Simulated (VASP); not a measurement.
# AcP (Fm-3m) in VASP: notebook, part 2 of 2

VASP 6.6.1.

### 3 Single point, r2SCAN

This run uses another cell than the first one, of 31.45 Å³/atom.

POSCAR reads:

```
AcP
1.0
    2.2319829106      1.2886359342      3.6447588532
   -2.2319829106      1.2886359342      3.6447588532
    0.0000000000     -2.5772718686      3.6447588531
Ac P
1 1
Direct
    0.5000000000      0.5000000000      0.5000000000
    0.0000000000      0.0000000000      0.0000000000
```

INCAR.step1 reads:

```
SYSTEM = AcP
ALGO = Normal ; EDIFF = 1E-4
ENCUT = 520 ; GGA = PE
ISMEAR = 0 ; LASPH = .True.
LCHARG = .False. ; LREAL = .False.
LWAVE = .True. ; NBANDS = 15
NELM = 100 ; PREC = Accurate
SIGMA = 0.05
```

INCAR.step2 reads:

```
SYSTEM = AcP
ALGO = Normal ; EDIFF = 1E-6
ENCUT = 520 ; ISIF = 2
ISMEAR = 0 ; ISTART = 1
LASPH = .True. ; LCHARG = .True.
LELF = .True. ; LMIXTAU = .True.
LREAL = .False. ; LVHAR = .True.
LWAVE = .False. ; METAGGA = R2SCAN
NBANDS = 15 ; NELM = 100
PREC = Accurate ; SIGMA = 0.05
```

KPOINTS reads:

```
k-points
0
Gamma
  10 10 10
  0 0 0
```

Potentials or basis: VASP PAW PBE potentials, release 64 (Ac, P).

Launch:

```
$ cat potpaw_PBE.64/Ac/POTCAR potpaw_PBE.64/P/POTCAR > POTCAR
$ cp INCAR.step1 INCAR
$ mpirun -np 1 vasp_std > vasp.out
$ cp INCAR.step2 INCAR
$ mpirun -np 1 vasp_std > vasp.out
```

OUTCAR:

```text
SYSTEM = AcP
   EDIFF = 1E-6
   ENCUT = 520
   ISIF = 2
   ISMEAR = 0
   ISTART = 1
   LASPH = .True.
   LREAL = .False.
   METAGGA = R2SCAN
   NELM = 100
   PREC = Accurate

 ion  position               nearest neighbor table
   1  0.500  0.500  0.500-   2 3.16   2 3.16   2 3.16   2 3.16   2 3.16   2 3.16
   2  0.000  0.000  0.000-   1 3.16   1 3.16   1 3.16   1 3.16   1 3.16   1 3.16

  LATTYP: Found a face centered cubic cell.
 ALAT       =     6.3129386790

  Lattice vectors:

 A1 = (   2.2319829106,   1.2886359342,   3.6447588532)
 A2 = (  -2.2319829106,   1.2886359342,   3.6447588532)
 A3 = (   0.0000000000,  -2.5772718686,   3.6447588531)

Analysis of symmetry for initial positions (statically):
=====================================================================
 Subroutine PRICEL returns:
 Original cell was already a primitive cell.

 Routine SETGRP: Setting up the symmetry group for a
 face centered cubic supercell.

 Subroutine GETGRP returns: Found 48 space group operations
 (whereof 48 operations were pure point group operations)
 out of a pool of 48 trial point group operations.

The static configuration has the point symmetry O_h .

Analysis of symmetry for dynamics (positions and initial velocities):
=====================================================================
 Subroutine PRICEL returns:
 Original cell was already a primitive cell.

 Routine SETGRP: Setting up the symmetry group for a
 face centered cubic supercell.

 Subroutine GETGRP returns: Found 48 space group operations
 (whereof 48 operations were pure point group operations)
 out of a pool of 48 trial point group operations.

The dynamic configuration has the point symmetry O_h .

 Subroutine INISYM returns: Found 48 space group operations
 (whereof 48 operations are pure point group operations),
 and found     1 'primitive' translations

----------------------------------------------------------------------------------------

                                     Primitive cell

  volume of cell :      62.8986

[... 114 lines left out ...]
   LHFCALC =     F    Hartree Fock is set to
   AEXX    =    0.0000 exact exchange contribution
   IVDW    =     0    specifies the selected vdW correction
   LEPSILON=     F    determine dielectric tensor
   LRPA    =     F    only Hartree local field effects (RPA)
 non-spin polarized calculation
 Gauss-broadening in eV      SIGMA  =   0.05
  energy-cutoff  :      520.00
  volume of cell :       62.90
 maximum number of plane-waves:      1717
 NGX is ok and might be reduce to    36
   NGX = 17   NGY = 17   NGZ = 17

 number of electron      15.9999999 magnetization

 Free energy of the ion-electron system (eV)
  ---------------------------------------------------
  ext. energy  EPLUGINS =         0.00000000
  ---------------------------------------------------
  free energy    TOTEN  =       -81.09216266 eV

  energy without entropy =      -81.09216266  energy(sigma->0) =      -81.09216266

 E-fermi :   5.2617     XC(G=0):  -9.9494

 val. band max:        5.0634691064   @ k =   0.0000   0.0000   0.0000
 cond. band min:       5.4566670358   @ k =   0.5000   0.5000   0.0000
 fundamental gap:      0.3931979294
 Fermi energy:         5.2617060174

 k-point     1 :       0.0000    0.0000    0.0000
  band No.  band energies     occupation
      1     -30.1850      2.00000
      2      -9.3394      2.00000
      3      -9.3393      2.00000
      4      -9.3393      2.00000
      5      -4.4096      2.00000
      6       5.0634      2.00000
      7       5.0634      2.00000
      8       5.0635      2.00000
      9       7.4149      0.00000
     10       7.4149      0.00000
     11       7.4150      0.00000
     12       8.4459      0.00000
     13       8.4459      0.00000
     14       8.5668      0.00000
[... 401 lines left out ...]
      2      -9.8364      2.00000
      3      -9.5230      2.00000
      4      -9.5018      2.00000
      5      -3.7204      2.00000
      6       3.3978      2.00000
      7       4.5277      2.00000
      8       4.6810      2.00000
      9       6.0445      0.00000
     10       9.6558      0.00000
     11      10.0201      0.00000
     12      10.7263      0.00000
     13      10.7651      0.00000
     14      11.5556      0.00000
     15      11.7336      0.00000

 [... further k-points ...]
[... 5 lines left out ...]
  --------------------------------------------------------------------------------------
  -------------------------------------------------------------------------------------
  Total       -0.0495791     -0.0495791     -0.0495777      0.0000000     -0.0000000      0.0000000
  in kB       -1.2628983     -1.2628983     -1.2628609      0.0000000     -0.0000000      0.0000000
  external PRESSURE =      -1.2628858 kB  Pullay stress =       0.0000000 kB

 VOLUME and BASIS-vectors are now :
 -----------------------------------------------------------------------------
  energy-cutoff  :      520.00
  volume of cell :       62.90
      direct lattice vectors                 reciprocal lattice vectors
     2.231982911  1.288635934  3.644758853     0.224016052  0.129335728  0.091455525
    -2.231982911  1.288635934  3.644758853    -0.224016052  0.129335728  0.091455525
     0.000000000 -2.577271869  3.644758853     0.000000000 -0.258671456  0.091455525

 POSITION                                       TOTAL-FORCE (eV/Angst)
 -----------------------------------------------------------------------------------
      0.00000     -0.00000      5.46714        -0.000000      0.000000      0.000000
      0.00000      0.00000      0.00000         0.000000     -0.000000     -0.000000
 -----------------------------------------------------------------------------------
    total drift:                                0.000000     -0.000000      0.000000

  FREE ENERGIE OF THE ION-ELECTRON SYSTEM (eV)
  ---------------------------------------------------
  free  energy   TOTEN  =       -81.0921626647 eV

  energy  without entropy=      -81.0921626647  energy(sigma->0) =      -81.09216266
```

OUTCAR.step1:

```text
SYSTEM = AcP
   EDIFF = 1E-4
   ENCUT = 520
   GGA = PE
   ISMEAR = 0
   LASPH = .True.
   LREAL = .False.
[... 653 lines left out ...]
      0.00000     -0.00000      5.46714        -0.000000     -0.000000      0.000000
      0.00000      0.00000      0.00000         0.000000      0.000000     -0.000000
 -----------------------------------------------------------------------------------
    total drift:                                0.000000     -0.000000      0.000000

  FREE ENERGIE OF THE ION-ELECTRON SYSTEM (eV)
  ---------------------------------------------------
  free  energy   TOTEN  =       -12.4078255777 eV

  energy  without entropy=      -12.4077536075  energy(sigma->0) =      -12.40778959
```

OSZICAR.step1:

```text
N       E                     dE             d eps       ncg     rms          rms(c)
DAV:   1     0.116386276913E+03    0.11639E+03   -0.60208E+03  1410   0.916E+02
DAV:   2     0.502043736354E+00   -0.11588E+03   -0.10954E+03  1514   0.227E+02
DAV:   3    -0.123022206399E+02   -0.12804E+02   -0.12141E+02  2405   0.752E+01
DAV:   4    -0.129682014019E+02   -0.66598E+00   -0.66450E+00  2374   0.159E+01
DAV:   5    -0.129927723137E+02   -0.24571E-01   -0.24566E-01  2217   0.232E+00    0.144E+01
DAV:   6    -0.124013652922E+02    0.59141E+00   -0.14208E+00  1949   0.489E+00    0.101E+01
DAV:   7    -0.124113917457E+02   -0.10026E-01   -0.46576E-01  2425   0.340E+00    0.384E+00
DAV:   8    -0.124093195333E+02    0.20722E-02   -0.78533E-02  2020   0.128E+00    0.401E-01
DAV:   9    -0.124076391771E+02    0.16804E-02   -0.12200E-02  2005   0.573E-01    0.189E-01
DAV:  10    -0.124078016647E+02   -0.16249E-03   -0.95985E-04  1925   0.193E-01    0.140E-01
DAV:  11    -0.124078255777E+02   -0.23913E-04   -0.56414E-05  1482   0.619E-02
   1 F= -.12407826E+02 E0= -.12407790E+02  d E =-.719702E-04
```

Wall time 4.4 min (1 thread of AMD EPYC 7R13 (Zen 3), shared host); peak memory 0.22 GiB.

What came out:

```
Free energy            : -81.0922 eV
Pressure               : -0.1 GPa
Band gap on the k mesh : 0.39 eV (least direct gap 0.52 eV)
```

Caveat: the PAW data sets were made with another functional, which shifts forces and pressure a little; spin-orbit coupling is left out, which moves the levels of the heavy elements. A k mesh can miss the band edges.

### 4 Single point, r2SCAN (30.82 Å³/atom)

POSCAR reads:

```
AcP
1.0
    2.2170027082      1.2799871103      3.6202966473
   -2.2170027082      1.2799871103      3.6202966473
    0.0000000000     -2.5599742208      3.6202966472
Ac P
1 1
Direct
    0.5000000000      0.5000000000      0.5000000000
    0.0000000000      0.0000000000      0.0000000000
```

INCAR.step1 reads:

```
SYSTEM = AcP
ALGO     = Normal         ! electronic algorithm
EDIFF    = 1E-4           ! SCF threshold, eV
ENCUT    = 520            ! plane-wave cutoff, eV
GGA      = PE             ! functional
ISMEAR   = 0              ! smearing method
LASPH    = .TRUE.         ! aspherical terms in the spheres
LCHARG   = .FALSE.        ! write CHGCAR
LREAL    = .FALSE.        ! projectors in reciprocal space
LWAVE    = .TRUE.         ! write WAVECAR
NBANDS   = 15             ! bands
NELM     = 100            ! most SCF steps
PREC     = Accurate       ! precision mode
SIGMA    = 0.05           ! smearing width, eV
```

INCAR.step2 reads:

```
SYSTEM = AcP
ALGO     = Normal         ! electronic algorithm
EDIFF    = 1E-6           ! SCF threshold, eV
ENCUT    = 520            ! plane-wave cutoff, eV
ISIF     = 2              ! what is computed and relaxed
ISMEAR   = 0              ! smearing method
ISTART   = 1            
LASPH    = .TRUE.         ! aspherical terms in the spheres
LCHARG   = .TRUE.         ! write CHGCAR
LELF     = .TRUE.         ! ELF
LMIXTAU  = .TRUE.       
LREAL    = .FALSE.        ! projectors in reciprocal space
LVHAR    = .TRUE.       
LWAVE    = .FALSE.        ! write WAVECAR
METAGGA  = R2SCAN         ! meta-GGA
NBANDS   = 15             ! bands
NELM     = 100            ! most SCF steps
PREC     = Accurate       ! precision mode
SIGMA    = 0.05           ! smearing width, eV
```

KPOINTS reads:

```
k-points
0
G
  10 10 10
  0 0 0
```

Launch:

```
$ cat potpaw_PBE.64/Ac/POTCAR potpaw_PBE.64/P/POTCAR > POTCAR
$ cp INCAR.step1 INCAR
$ mpirun -np 1 vasp_std > vasp.out
$ cp INCAR.step2 INCAR
$ mpirun -np 1 vasp_std > vasp.out
```

Run time: 4.2 min. Hardware: 1 thread of AMD EPYC 7R13 (Zen 3), shared host; peak memory 0.22 GiB.

The run converged. Its results:

- Free energy: -81.0874 eV
- Pressure: 1.3 GPa
- Band gap on the k mesh: 0.35 eV (least direct gap 0.46 eV)

Levels at points of the mesh, in eV from the valence-band top:
| k point | band 4 | band 5 | band 6 | band 7 | band 8 | band 9 | band 10 | band 11 | band 12 | band 13 |
| --- | --- | --- | --- | --- | --- | --- | --- | --- | --- | --- |
| (0.00, 0.00, 0.00) | -14.32 | -9.52 | 0.00 | 0.00 | 0.00 | 2.35 | 2.35 | 2.35 | 3.41 | 3.41 |
| (0.50, 0.00, 0.00) | -14.37 | -7.85 | -3.14 | -1.62 | -1.62 | 3.89 | 5.41 | 5.43 | 5.43 | 5.59 |
| (0.50, 0.50, 0.00) | -14.55 | -9.10 | -0.64 | -0.11 | -0.11 | 0.35 | 4.79 | 5.43 | 6.18 | 6.38 |

Caveat: the PAW data sets were made with another functional, which shifts forces and pressure a little; spin-orbit coupling is left out, which moves the levels of the heavy elements. A k mesh can miss the band edges.

### 5 The runs side by side

| task | cell | cutoff (eV) | gap on the mesh (eV) | pressure (GPa) |
| --- | --- | --- | --- | --- |
| relaxation of shape and atoms at fixed volume | relaxed from a = 4.434 Å, angles 60.0°, 2 atoms | 600 | 0.35 | 1.3 |
| single point | a = 4.464 Å, angles 60.0°, 2 atoms | 520 | 0.39 | -0.1 |
| single point | a = 4.434 Å, angles 60.0°, 2 atoms | 520 | 0.35 | 1.3 |

Alike in all rows: level r2SCAN; potentials or basis VASP PAW PBE potentials, release 64 (Ac, P); no spin polarisation; k mesh 10 × 10 × 10; smearing gaussian 0.05 eV.

Caveats: the PAW data sets were made with another functional, which shifts forces and pressure a little; spin-orbit coupling is left out, which moves the levels of the heavy elements; the relaxation stopped at its first step, so nothing moved (at least some runs).

Absolute energies hang on the potentials; compare differences alone.
